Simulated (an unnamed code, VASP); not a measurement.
Eu in VASP and in the unnamed code

INCAR

```
PREC = Accurate
ENCUT = 520
EDIFF = 1E-6
ISMEAR = 0
SIGMA = 0.05
LREAL = False
LASPH = True
NELM = 150
ALGO = Fast
ISIF = 2
LWAVE = False
LCHARG = True
ISPIN = 2
MAGMOM = 7.7
LORBIT = 11
LMAXMIX = 6
GGA = PE
LELF = True
LVHAR = True
NBANDS = 18
```

The input KPOINTS:

```
Automatic mesh
0
Gamma
  14 14 14
```

Contents of POSCAR:

```
Eu
1.0
   -2.1614299943      2.1614299943      2.1614299943
    2.1614299943     -2.1614299943      2.1614299943
    2.1614299943      2.1614299943     -2.1614299943
Eu
1
Direct
    0.0000000000      0.0000000000      0.0000000000
```

Input for the unnamed code:

```yaml
crystal:
  lattice:
    - [-2.1614299943, 2.1614299943, 2.1614299943]
    - [2.1614299943, -2.1614299943, 2.1614299943]
    - [2.1614299943, 2.1614299943, -2.1614299943]
  atoms:
    - { symbol: Eu, position: [0.0, 0.0, 0.0], spin: 7.7 }
basis:
  ecutwfc: 420
  ecutrho_ratio: 4
kpoints:
  mp_grid: { grid: [14, 14, 14] }
hamiltonian:
  xc: pbe
scf:
  occupations: { method: gaussian, width: 0.05 }
output:
  forces: true
  stress: true
  eigenvalues: true
  populations: true
magnetization:
  spin_polarized: true
```

Alike in both runs: task single point; functional PBE; k mesh 14 × 14 × 14; occupations gaussian, width 0.05 eV; collinear spin.

|  | VASP | unnamed code |
| --- | --- | --- |
| version | VASP 6.6.1 | unnamed code |
| potentials or method | VASP PAW PBE potentials, release 64 (Eu) | scalar-relativistic, plane waves, PAW |
| plane-wave cutoff (eV) | 520 | 420 |
| valence electrons in the cell | 17 | 17 |

```tsv
	VASP	unnamed code	unnamed code less VASP
gap on the k mesh at the Fermi level (eV)	none	none	-
pressure (GPa)	0.2	0.6	+0.35
net moment per atom (μB)	7.22	7.22	+0.004
size of the moment on the site where the two differ most (μB)	6.65	6.99	+0.333
```

Site moments also hang on the region over which each program counts them. A gap of «none» marks a metal or a gap that the smearing closes. The unnamed code's warnings: given moment on shells.

Spin-orbit coupling is off throughout.

Time and hardware:

|  | VASP | unnamed code |
| --- | --- | --- |
| wall time | not given | 7.7 s |
| run on | 1 core | 2 threads |
| processor | virtual AMD Turin | Intel Xeon Platinum 8488C (Sapphire Rapids) |
| launch command | `mpirun -np 1 vasp_std > vasp.out` | `dft run input.yaml --threads 2 --pin off --max-ram 5120MiB --backend cpu --events-out ev --progress --plain --runs-dir out` |

Each run was timed once on a shared host, so it is rough. A time includes anything else that the run computed. The unnamed code was a development build. These times show the scale of the cost.
